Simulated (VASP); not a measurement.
Here is a VASP 6.6.1 calculation.

Contents of INCAR:

```
PREC = Accurate ; ENCUT = 600
EDIFF = 1E-6 ; ISMEAR = 0
SIGMA = 0.1 ; LREAL = False
LASPH = True ; NELM = 120
ALGO = Normal ; ISIF = 2
LWAVE = False ; LCHARG = True
GGA = PS ; LELF = True
LVHAR = True ; NBANDS = 24
GGA_COMPAT = False
```

KPOINTS

```
regular mesh
0
Gamma
  15 15 15
```

POSCAR

```
HfWC2
1.0
    1.6276857192      0.9397447881      5.4994779448
   -1.6276857192      0.9397447881      5.4994779448
    0.0000000000     -1.8794895762      5.4994779448
Hf W C
1 1 2
Direct
    0.0000000000      0.0000000000      0.0000000000
    0.5000000000      0.5000000000      0.5000000000
    0.2321878902      0.2321878902      0.2321878902
    0.7678121098      0.7678121098      0.7678121098
```

Potentials or basis: VASP PAW PBE potentials, release 64 (Hf_pv, W_sv, C).

Command:

```bash
$ cat potpaw_PBE.64/Hf_pv/POTCAR potpaw_PBE.64/W_sv/POTCAR potpaw_PBE.64/C/POTCAR > POTCAR
$ mpirun -np 1 vasp_std > vasp.out
```

**Question.** Predict the largest force.

**Answer.** 2.982 eV/Å.

**Question.** What does it give for the pressure?

**Answer.** -25.3 GPa.

Forces in eV/Å, atoms in the order of the input:
```
Hf   0.000  0.000  0.000
W    0.000  0.000  0.000
C    0.000  0.000  2.982
C    0.000  0.000 -2.982
```

Caveat: the cell differs from its parent crystal (strained); the stress differs along the axes, from -30 to -23 GPa; the PAW data sets were made with another functional, which shifts forces and pressure a little.

Run time: the PBEsol single point behind this (4 atoms in its input) took 35 min of wall time on one MPI rank of virtual AMD Turin. The host was shared with other jobs.
